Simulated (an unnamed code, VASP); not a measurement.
## Cl in VASP and in the unnamed code

```
Cl
1.0
     0.00000    3.12879    3.12879
     3.12879    0.00000    3.12879
     3.12879    3.12879    0.00000
Cl
2
Direct
  0.87500 0.87500 0.87500
  0.12500 0.12500 0.12500
```

Change from the starting cell: volume scaled by 0.9, LAPW.

Alike in both runs: task single point; functional PBE; k mesh 11 × 11 × 11; occupations fermi-dirac, width 0.1 eV; no spin polarisation.

```csv
,VASP,unnamed code
version,VASP 6.6.1,unnamed code
potentials or method,"VASP PAW PBE potentials, release 64 (Cl), cutoff 520 eV","all-electron LAPW, scalar-relativistic"
```

The unnamed code gave:

```
pressure (GPa) : 2.4
```

Task: Which values does VASP return?

Result: Pressure (GPa): 2.3.

The unnamed code ran all-electron here, and VASP with PAW potentials.

Cost of the runs:

- unnamed code: 7.7 s of wall time on 1 thread of an Arm Neoverse V1, started by `dft run input.yaml --threads 1 --pin off --max-ram 2048MiB --backend cpu --events-out ev --progress --plain --runs-dir out`.

Each time is that of a single run on a host shared with other jobs, which can slow it. A time includes anything else that the run computed. The unnamed code was a development build.
